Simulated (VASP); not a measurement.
Zn, 1 atom in the cell. It takes space group Im-3m (No. 229, cubic). Conventional cell: a = 3.092 Å, b = 3.092 Å, c = 3.092 Å, α = 90.00°, β = 90.00°, γ = 90.00°. Zn (site symmetry m-3m) has 14 Zn at 2.68 to 3.09 Å within 3.5 Å. This isn't the form of Zn at room conditions, which is hcp.

* Program: VASP 6.6.1
* Task: single point
* Functional: r2SCAN
* Potentials or basis: VASP PAW PBE potentials, release 64 (Zn)
* Cutoff: 550 eV
* k mesh: 18 × 18 × 18
* Occupations: gaussian, width 0.05 eV
* Spin: no spin polarisation
* Dipole correction: no
* Further INCAR settings: ALGO = Normal; EDIFF = 1e-06; NBANDS = 12

Potentials or basis: VASP PAW PBE potentials, release 64 (Zn).

Command:

```sh
$ cat potpaw_PBE.64/Zn/POTCAR > POTCAR
$ cp INCAR.step1 INCAR
$ mpirun -np 1 vasp_std > vasp.out
$ cp INCAR.step2 INCAR
$ mpirun -np 1 vasp_std > vasp.out
```

Hardware: 1 thread of AMD EPYC 7R43 64-Core Processor (Zen 3), with other jobs on the host.

How long does it take, and how much memory?

Run time: 83 s on 1 thread of AMD EPYC 7R43 64-Core Processor (Zen 3), with other jobs on the host, peak memory 0.12 GiB. Counts: k points 195.
